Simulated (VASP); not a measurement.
Wanted: the native input for a VASP 6.6.1 run.

| Property | Result |
| --- | --- |
| Task | single point |
| Functional | PBE |
| Potentials or basis | VASP PAW PBE potentials, release 64 (Ni) |
| Cutoff | 520 eV |
| k mesh | 5 × 5 × 1 |
| Occupations | fermi-dirac, width 0.1 eV |
| Spin | collinear spin, ferromagnetic start |
| Starting moments | [0.8, 0.8, 0.8] μB |
| Dipole correction | no |
| Further INCAR settings | ALGO = Normal; EDIFF = 1e-06; NBANDS = 26; NELMDL = -8 |

The structure of Ni lies in POSCAR:

```
Ni
1.0
    2.4900000000      0.0000000000      0.0000000000
   -1.2450000000      2.1564030000      0.0000000000
    0.0000000000      0.0000000000     17.0661530000
Ni
3
Direct
    0.9964630000      0.9965560000      0.3835260000
    0.3264520000      0.6662370000      0.4968260000
    0.6699700000      0.3339420000      0.6210350000
```

The input as run:

INCAR

```
PREC = Accurate
ENCUT = 520
EDIFF = 1E-6
ISMEAR = -1
SIGMA = 0.1
LREAL = False
LASPH = True
NELM = 200
ALGO = Normal
ISIF = 2
LWAVE = False
LCHARG = False
ISPIN = 2
MAGMOM = 0.8 0.8 0.8
LORBIT = 11
LMAXMIX = 4
GGA = PE
NBANDS = 26
GGA_COMPAT = False
NELMDL = -8
```

KPOINTS

```
Automatic mesh
0
Gamma
  5 5 1
```

Potentials or basis: VASP PAW PBE potentials, release 64 (Ni).

Command:

```console
$ cat potpaw_PBE.64/Ni/POTCAR > POTCAR
$ mpirun -np 1 vasp_std > vasp.out
```

Results of the run:

| Property | Result |
| --- | --- |
| Largest force | 0.880 eV/Å |
| Net moment | 2.16 μB per cell |
| Site moments | Ni +0.75, +0.78, +0.70 μB |
| Valence electrons inside the program's atomic spheres | Ni 9.21, 9.30, 9.14 |

Caveat: the k points lie up to 0.58 Å⁻¹ apart; there is no dipole correction, which matters where the two faces differ.

Wall time 3 min on 1 thread of Intel Xeon 8481C, on a shared host, peak memory 0.26 GiB.
